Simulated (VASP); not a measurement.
Input of a VASP 6.6.1 run:

File INCAR:

```
PREC = Accurate
ENCUT = 600
EDIFF = 1E-6
ISMEAR = -1
SIGMA = 0.02
LREAL = False
LASPH = True
NELM = 120
ALGO = Normal
ISIF = 2
LWAVE = False
LCHARG = False
NBANDS = 16
GGA_COMPAT = False
```

Contents of KPOINTS:

```
regular mesh
0
Gamma
  6 6 2
```

File POSCAR:

```
MgAs2C
1.0
    3.0759791328      0.0000000000      0.0000000000
   -1.5379895664      2.6638760705      0.0000000000
    0.0000000000      0.0000000000      8.7288447403
Mg C As
1 1 2
Direct
    0.3333333333      0.6666666667      0.0804416479
    0.6666666667      0.3333333333      0.5154381519
    0.3333333333      0.6666666667      0.4109542444
    0.6666666667      0.3333333333      0.7431659558
```

Potentials or basis: VASP PAW LDA potentials, release 64 (Mg, C, As).

The run is started by

```bash
$ cat potpaw_LDA.64/Mg/POTCAR potpaw_LDA.64/C/POTCAR potpaw_LDA.64/As/POTCAR > POTCAR
$ mpirun -np 1 vasp_std > vasp.out
```

What does it give for the pressure?

-2.6 GPa.

Predict the largest force.

0.214 eV/Å.

Stress tensor (GPa, compression positive):
```
-2.17  0.00  0.00
 0.00 -2.17  0.00
 0.00  0.00 -3.54
```

Caveat: the k points lie up to 0.39 Å⁻¹ apart, too coarse for converged energies and pressures of a metal.

Timing: the LDA single point behind this (4 atoms in its input) took 41 s of wall time on one MPI rank of Intel Xeon 8481C. The host was shared, so the time is rough.
